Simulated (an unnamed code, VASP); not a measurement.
## Two plane-wave programs on InP

```
In P
1.0
     0.00000    2.91402    2.91402
     2.91402    0.00000    2.91402
     2.91402    2.91402    0.00000
In P
1 1
Direct
  0.00000 0.00000 0.00000
  0.75000 0.75000 0.75000
```

Alike in both runs: task single point; functional LDA; k mesh 10 × 10 × 10; occupations gaussian, width 0.01 eV; no spin polarisation.

|  | VASP | unnamed code |
| --- | --- | --- |
| version | VASP 6.6.1 | unnamed code |
| potentials or method | VASP PAW LDA potentials, release 64 (In_d, P) | scalar-relativistic, plane waves, PAW |
| plane-wave cutoff (eV) | 500 | 420 |
| valence electrons in the cell | 18 | 18 |

```csv
,VASP,unnamed code,unnamed code less VASP
gap on the k mesh at the Fermi level (eV),0.60,0.57,-0.029
least direct gap on the mesh (eV),0.60,0.57,-0.029
pressure (GPa),0.0,0.0,-0.02
```

LDA's correlation is that of Perdew and Zunger in VASP and of Perdew and Wang (1992) in the unnamed code.

Run times:

|  | VASP | unnamed code |
| --- | --- | --- |
| wall time | not given | 2.8 s |
| run on | 1 core | 4 threads |
| processor | Intel Xeon 8259CL | Intel Xeon at 2.7 GHz |
| launch command | `mpirun -np 1 vasp_std > vasp.out` | `dft run input.yaml --threads 4 --pin off --max-ram 8192MiB --backend cpu --events-out ev --progress --plain --runs-dir out` |

Each run was timed once on a shared host, so it is rough. A run may also have computed things that aren't shown. The unnamed code was a development build. These times show the scale of the cost.
